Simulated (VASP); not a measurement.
Input of a VASP 6.6.1 run:

File INCAR:

```
SYSTEM = Rh
PREC = Accurate
ENCUT = 520
EDIFF = 1E-6
ISMEAR = 0
SIGMA = 0.15
LREAL = .FALSE.
LASPH = .TRUE.
NELM = 80
ALGO = Fast
ISIF = 2
LWAVE = .FALSE.
LCHARG = .FALSE.
GGA = PS
NBANDS = 14
```

KPOINTS

```
Automatic mesh
0
G
  22 22 22
  0 0 0
```

POSCAR

```
Rh
1.0
    0.0000000000      1.9490887500      1.8540112500
    1.9490887500      0.0000000000      1.8540112500
    1.9490887500      1.9490887500      0.0000000000
Rh
1
Direct
    0.0000000000      0.0000000000      0.0000000000
```

Potentials or basis: VASP PAW PBE potentials, release 64 (Rh_pv).

Run with:

```bash
$ cat potpaw_PBE.64/Rh_pv/POTCAR > POTCAR
$ mpirun -np 1 vasp_std > vasp.out
```

(1) Predict the pressure.

(2) Predict the band gap on the k mesh.

Results:

(1) -10.9 GPa.

(2) zero (an odd number of electrons rules out a gap without spin polarisation).

Caveat: the cell differs from its parent crystal (strain +0.025 along x and y, -0.025 along z); the stress differs along the axes, from -15 to -4 GPa; the PAW data sets were made with another functional, which shifts forces and pressure a little.

The PBEsol single point behind this took 3.1 min (wall time) on one MPI rank of Intel Xeon Platinum 8375C (Ice Lake). The host was shared with other jobs.
